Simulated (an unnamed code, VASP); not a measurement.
## Two plane-wave programs on Ge2F3

```
CELL_PARAMETERS angstrom
2.89128 -3.12263 0.00000
2.89128 3.12263 0.00000
0.00000 0.00000 8.31668
ATOMIC_POSITIONS crystal
Ge 0.00000 0.50000 0.00000
Ge 0.50000 0.00000 0.00000
F 0.57469 0.42531 0.50000
F 0.42531 0.57469 0.50000
F 0.00000 0.00000 0.50000
```

Alike in both runs: task relaxation of cell and atoms; functional PBE; k mesh 4 × 4 × 2; occupations gaussian, width 0.1 eV; no spin polarisation.

```csv
,VASP,unnamed code
version,VASP 6.6.1,unnamed code
potentials or method,"VASP PAW PBE potentials, release 64 (Ge_d, F)","scalar-relativistic, plane waves, PAW"
plane-wave cutoff (eV),600,420
valence electrons in the cell,49,49
```

|  | VASP | unnamed code | unnamed code less VASP |
| --- | --- | --- | --- |
| gap on the k mesh at the Fermi level, each at its own relaxed structure (eV) | none | none | - |
| relaxed volume (Å³/atom) | 15.20 | 15.18 | -0.020 |
| relaxed length of the cell vector where the two differ most in proportion (Å) | 2.948 | 3.472 | +0.5240 |

A gap of «none» marks a metal or a gap that the smearing closes. One of these differences is far larger than is usual between the two programs; its cause wasn't traced.

The k mesh is coarse, so the values compare programs but aren't converged. Noted on VASP's run: the standard files for N, O and F lose accuracy on very short bonds; the volume moved by over 15 %.

Time and hardware:

|  | VASP | unnamed code |
| --- | --- | --- |
| wall time | not given | 127 s |
| run on | 1 core | 1 thread |
| processor | Intel Xeon 6975P-C (Granite Rapids) | Arm Neoverse V1 |
| launch command | `mpirun -np 1 vasp_std > vasp.out` | `dft run input.yaml --threads 1 --pin off --max-ram 2560MiB --backend cpu --events-out ev --progress --plain --runs-dir out` |

Each time is that of a single run on a host shared with other jobs, which can slow it. The unnamed code's time covers its whole relaxation, of 29 steps. The unnamed code was a development build.
